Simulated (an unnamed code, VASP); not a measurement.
## Two plane-wave programs on Nb3W

```
CELL_PARAMETERS angstrom
3.96133 0.00000 0.00000
0.00000 3.96133 0.00000
0.00000 0.00000 3.96133
ATOMIC_POSITIONS crystal
Nb 0.00000 0.50000 0.50000
Nb 0.50000 0.00000 0.50000
Nb 0.50000 0.50000 0.00000
W 0.00000 0.00000 0.00000
```

Alike in both runs: task relaxation of cell and atoms; functional PBE; k mesh 4 × 4 × 4; occupations gaussian, width 0.1 eV; no spin polarisation.

|  | VASP | unnamed code |
| --- | --- | --- |
| version | VASP 6.6.1 | unnamed code |
| potentials or method | VASP PAW PBE potentials, release 64 (Nb_sv, W_sv), cutoff 600 eV | scalar-relativistic, plane waves, PAW |
| valence electrons in the cell | 53 | 53 |

|  | VASP | unnamed code | unnamed code less VASP |
| --- | --- | --- | --- |
| gap on the k mesh at the Fermi level, each at its own relaxed structure (eV) | none | none | - |
| relaxed volume (Å³/atom) | 18.07 | 18.06 | -0.016 |
| relaxed cell length with the largest relative difference (Å) | 4.166 | 4.165 | -0.0012 |

A gap of «none» marks a metal or a gap that the smearing closes.

The k mesh is coarse, so the values compare programs but aren't converged. Neither program's run includes spin-orbit coupling. Noted on VASP's run: the volume moved by over 15 %.

Run times:

|  | VASP | unnamed code |
| --- | --- | --- |
| wall time | not given | 11 s |
| run on | 1 core | 1 thread |
| processor | Intel Xeon 8259CL | Arm Neoverse N1 |
| launch command | `mpirun -np 1 vasp_std > vasp.out` | `dft run input.yaml --threads 1 --pin off --max-ram 2560MiB --backend cpu --events-out ev --progress --plain --runs-dir out` |

Each run was timed once on a host shared with other jobs, which can slow it. The unnamed code's time covers its whole relaxation, of 4 steps. The unnamed code was a development build. These times show the scale of the cost.
